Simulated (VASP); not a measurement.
Write the native input for VASP 6.6.1 that does the following.

```yaml
Task: single point
Functional: PBE
Dispersion: D3(BJ)
Potentials_or_basis: VASP PAW PBE potentials, release 64 (Sb_d_GW)
Cutoff: 400 eV
k_mesh: 12 × 12 × 1
Occupations: gaussian, width 0.04 eV
Spin: no spin polarisation
Dipole_correction: yes
Further_INCAR_settings: ALGO = Normal; EDIFF = 1e-06; NBANDS = 22; NELMDL = -8
```

The structure of Sb lies in POSCAR:

```
Sb
1.0
    4.0685005145      0.0000000000      0.0000000000
   -2.0342502572      3.5234248009      0.0000000000
    0.0000000000      0.0000000000     26.8700000000
Sb
2
Direct
    0.3333333333      0.6666666667      0.2854168360
    0.6666666667      0.3333333333      0.3468613465
```

These files were run (other wordings do the same):

INCAR

```
ALGO = Normal ; DIPOL = 0.5 0.5 0.316
EDIFF = 1E-6 ; ENCUT = 400
GGA = PE ; GGA_COMPAT = False
IDIPOL = 3 ; ISIF = 2
ISMEAR = 0 ; IVDW = 12
LASPH = True ; LCHARG = False
LDIPOL = True ; LREAL = False
LWAVE = False ; NBANDS = 22
NELM = 120 ; NELMDL = -8
PREC = Accurate ; SIGMA = 0.04
```

KPOINTS

```
k-points
0
Gamma
  12 12 1
```

Potentials or basis: VASP PAW PBE potentials, release 64 (Sb_d_GW).

Launch:

```sh
$ cat potpaw_PBE.64/Sb_d_GW/POTCAR > POTCAR
$ mpirun -np 1 vasp_std > vasp.out
```

It gave:

| Quantity | Value |
| --- | --- |
| Largest force | 0.006 eV/Å |
| Band gap on the k mesh | 1.18 eV (least direct gap 1.66 eV) |
| Dispersion energy per atom | -0.237 eV |

Caveat: spin-orbit coupling is left out, which moves the levels of the heavy elements.

Run time: 3 min on 1 thread of AMD EPYC 7R13 Processor (Zen 3) (shared host), peak memory 0.39 GiB.
